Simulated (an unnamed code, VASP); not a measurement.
## Au: VASP beside the unnamed code

```
Au
1.0
     2.90000    0.00000    0.00000
    -1.45000    2.51147    0.00000
     0.00000    0.00000    4.83120
Au
2
Direct
  0.33333 0.66667 0.75000
  0.66667 0.33333 0.25000
```

Change from the starting cell: z stretched by -1 %, ions relaxed.

Alike in both runs: functional PBE; k mesh 18 × 18 × 10; occupations fermi-dirac, width 0.05 eV; no spin polarisation.

The unnamed code relaxed the structure, and its values are those at the end. VASP's run is a single point on that final structure, the one shown.

|  | VASP | unnamed code |
| --- | --- | --- |
| version | VASP 6.6.1 | unnamed code |
| potentials or method | VASP PAW PBE potentials, release 64 (Au) | plane-wave PAW, scalar-relativistic |
| plane-wave cutoff (eV) | 520 | 420 |
| valence electrons in the cell | 22 | 38 |

|  | VASP | unnamed code | unnamed code less VASP |
| --- | --- | --- | --- |
| pressure (GPa) | 3.2 | 3.4 | +0.25 |

The functional is the same, so the differences come from potentials, cutoffs and numerics. VASP's potentials hold 22 valence electrons a cell and the unnamed code's 38, so a difference there can come from the potentials and not from the codes. The unnamed code's warnings: stress scf threshold loose.

Spin-orbit coupling is off throughout.

Run times:

|  | VASP | unnamed code |
| --- | --- | --- |
| wall time | not given | 12 s |
| run on | 1 core | 1 thread |
| processor | Intel Xeon 6975P-C (Granite Rapids) | Arm Neoverse V1 |
| launch command | `mpirun -np 1 vasp_std > vasp.out` | `dft run input.yaml --threads 1 --pin off --max-ram 3072MiB --backend cpu --events-out ev --progress --plain --runs-dir out` |

Each time is that of a single run on a shared host, so it is rough. The unnamed code's time covers its whole relaxation. The unnamed code was a development build. These times show the scale of the cost.
